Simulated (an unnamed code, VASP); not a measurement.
**Two plane-wave programs on BaAlSiH**

File INCAR:

```
PREC = Accurate
ENCUT = 520
EDIFF = 1E-6
ISMEAR = 0
SIGMA = 0.05
LREAL = False
LASPH = True
NELM = 100
ALGO = Normal
ISIF = 2
LWAVE = False
LCHARG = False
GGA = CA
NBANDS = 17
```

The input KPOINTS:

```
Automatic mesh
0
Gamma
  9 9 6
```

Contents of POSCAR:

```
BaAlSiH
1.0
    4.3342275204      0.0000000000      0.0000000000
   -2.1671137602      3.7535511384      0.0000000000
    0.0000000000      0.0000000000      5.2625520000
Ba Al Si H
1 1 1 1
Direct
    1.0000000000      0.0000000000      0.0004360000
    0.6866477452      0.3732954904      0.4652480000
    0.3333333333      0.6666666667      0.5423070000
    0.6666666667      0.3333333333      0.1349100000
```

Input for the unnamed code:

```yaml
crystal:
  lattice:
    - [4.3342275204, 0.0, 0.0]
    - [-2.1671137602, 3.7535511384, 0.0]
    - [0.0, 0.0, 5.262552]
  atoms:
    - { symbol: Ba, position: [1.0, 0.0, 0.000436] }
    - { symbol: Al, position: [0.6866477452, 0.3732954904, 0.465248] }
    - { symbol: Si, position: [0.3333333333, 0.6666666667, 0.542307] }
    - { symbol: H, position: [0.6666666667, 0.3333333333, 0.13491] }
basis:
  ecutwfc: 420
kpoints:
  mp_grid: { grid: [9, 9, 6] }
hamiltonian:
  xc: lda
scf:
  occupations: { method: gaussian, width: 0.05 }
output:
  forces: true
  stress: true
  eigenvalues: true
```

Change from the starting cell: all Al atoms moved +0.150 Å, as atom 2 along Cartesian [0 1 0].

Alike in both runs: task single point; functional LDA; k mesh 9 × 9 × 6; occupations gaussian, width 0.05 eV; no spin polarisation.

```csv
,VASP,unnamed code
version,VASP 6.6.1,unnamed code
potentials or method,"VASP PAW LDA potentials, release 64 (Ba_sv, Al, Si, H), cutoff 520 eV","scalar-relativistic, plane waves, PAW"
valence electrons in the cell,18,18
```

```csv
,VASP,unnamed code,unnamed code less VASP
gap on the k mesh at the Fermi level (eV),0.32,0.33,+0.010
least direct gap on the mesh (eV),1.13,1.11,-0.026
pressure (GPa),-2.8,-3.3,-0.42
"traceless stress, the component that is largest in VASP (GPa)",0.31,0.30,-0.017
rms of the force components (eV/Å),0.379,0.378,-0.0010
```

LDA's correlation is that of Perdew and Zunger in VASP and of Perdew and Wang (1992) in the unnamed code. Atom by atom the forces differ by 0.009 eV/Å (rms over components).

Spin-orbit coupling is off throughout.
